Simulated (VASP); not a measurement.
A run of VASP 6.6.1 is set up as follows.

The input INCAR:

```
SYSTEM = NiB4HO8
  PREC = Accurate
  ENCUT = 520
  EDIFF = 1E-7
  ISMEAR = -1
  SIGMA = 0.1
  LREAL = .False.
  LASPH = .True.
  NELM = 150
  ALGO = Normal
  ISIF = 2
  LWAVE = .False.
  LCHARG = .False.
  ISPIN = 2
  MAGMOM = 0.03 0.09 0.05 0.04 0.05 0.08 0 0 0 0 0 0 1.5 0
  LORBIT = 11
  LMAXMIX = 4
  GGA = PE
  NBANDS = 52
  NELECT = 72.0
```

File KPOINTS:

```
Automatic mesh
0
Gamma
  4 4 4
  0 0 0.5
```

File POSCAR:

```
NiB4HO8
1.0
    4.5566990000      2.7260380000      0.0045090000
    4.5465400000     -2.7090310000      0.0001470000
    1.3669470000     -0.0007630000     -4.1331750000
O B Ni H
8 4 1 1
Direct
    0.4445630000      0.8176350000      0.0429510000
    0.2293350000      0.5342940000      0.4851920000
    0.4738060000      0.2182490000      0.9751110000
    0.7932570000      0.4878330000      0.5357770000
    0.9721450000      0.7734500000      0.0060490000
    0.2741510000      0.0276320000      0.4540300000
    0.0531970000      0.2401040000      0.9746760000
    0.7710720000      0.9566100000      0.5648580000
    0.9307040000      0.7253960000      0.3527640000
    0.2911320000      0.0606340000      0.1155940000
    0.0681780000      0.2826090000      0.6785330000
    0.6975660000      0.9082160000      0.8922160000
    0.2963750000      0.6856770000      0.7787570000
    0.6223080000      0.3651670000      0.2250580000
```

Potentials or basis: VASP PAW PBE potentials, release 64 (O, B, Ni, H).

Command:

```console
$ cat potpaw_PBE.64/O/POTCAR potpaw_PBE.64/B/POTCAR potpaw_PBE.64/Ni/POTCAR potpaw_PBE.64/H/POTCAR > POTCAR
$ mpirun -np 1 vasp_std > vasp.out
```

Q: What does it give for the largest force?

A: 12.657 eV/Å.

Q: What does it give for the net moment?

A: 1.96 μB per cell.

Q: Predict the site moments.

A: O +0.04, +0.09, +0.05, +0.00; B +0.01, +0.00; Ni +1.49; H +0.00 μB.

Forces in eV/Å, atoms in the order of the input:
```
O   -3.262 11.446  4.306
O   -2.937 -0.461  1.351
O    3.008  2.276 -0.351
O    1.878  0.769  0.938
O   -3.694 -5.621 -6.974
O    0.686 -3.645 -4.755
O   -2.355 -2.659 -5.210
O   -1.328  0.928  4.643
B   -0.243  1.473 -4.602
B    6.036 -7.041 -4.846
B   -0.867 -1.475 10.427
B    0.900 -2.239  1.254
Ni   3.274  6.714  4.538
H   -1.096 -0.466 -0.720
```

Caveat: the cell carries a net charge on a neutralising background, which shifts energy and pressure.

Time and hardware: the PBE single point behind this (14 atoms in its input) took 11 min of wall time on one MPI rank of Intel Xeon Platinum 8375C (Ice Lake). The host was shared with other jobs, which can slow a run.
